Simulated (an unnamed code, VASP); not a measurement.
BiF: VASP beside the unnamed code

```xyz
8
Lattice="5.0806 0.0000 0.0000 -2.5403 4.4000 0.0000 0.0000 0.0000 8.0855" Properties=species:S:1:pos:R:3 pbc="T T T"
Bi    0.0000    2.9333    7.7126
Bi    2.5403    1.4667    0.3730
Bi    2.5403    1.4667    3.6698
Bi    0.0000    2.9333    4.4157
F     2.5403    1.4667    6.0641
F     0.0000    0.0000    0.0000
F     0.0000    2.9333    2.0214
F     0.0000    0.0000    4.0428
```

Alike in both runs: functional PBE; k mesh 6 × 6 × 2; occupations gaussian, width 0.1 eV; no spin polarisation.

The unnamed code relaxed the structure, and its values are those at the end. VASP's run is a single point on that final structure, the one shown.

```csv
,VASP,unnamed code
version,VASP 6.6.1,unnamed code
potentials or method,"VASP PAW PBE potentials, release 64 (Bi_d, F)","scalar-relativistic, plane waves, PAW"
plane-wave cutoff (eV),520,420
valence electrons in the cell,88,88
```

VASP gave:

| Quantity | Value |
| --- | --- |
| gap on the k mesh at the Fermi level (eV) | none |
| pressure (GPa) | 0.1 |
| rms of the force components (eV/Å) | 0.019 |

Q: Which values does the unnamed code return?

A: gap on the k mesh at the Fermi level (eV): none; pressure (GPa): 0.3; rms of the force components (eV/Å): 0.013.

A gap of «none» marks a metal or a gap that the smearing closes.

The k mesh is coarse, so the values compare programs but aren't converged. Neither program's run includes spin-orbit coupling.

Cost of the runs:

- unnamed code: 10.0 min of wall time on 1 thread of an Intel Xeon at 2.5 GHz (Skylake/Cascade Lake), started by `dft run input.yaml --threads 1 --pin off --max-ram 2560MiB --backend cpu --events-out ev --progress --plain --runs-dir out`.

Each run was timed once on a shared host, so it is rough. The unnamed code's time covers its whole relaxation, of 29 steps. The unnamed code was a development build.
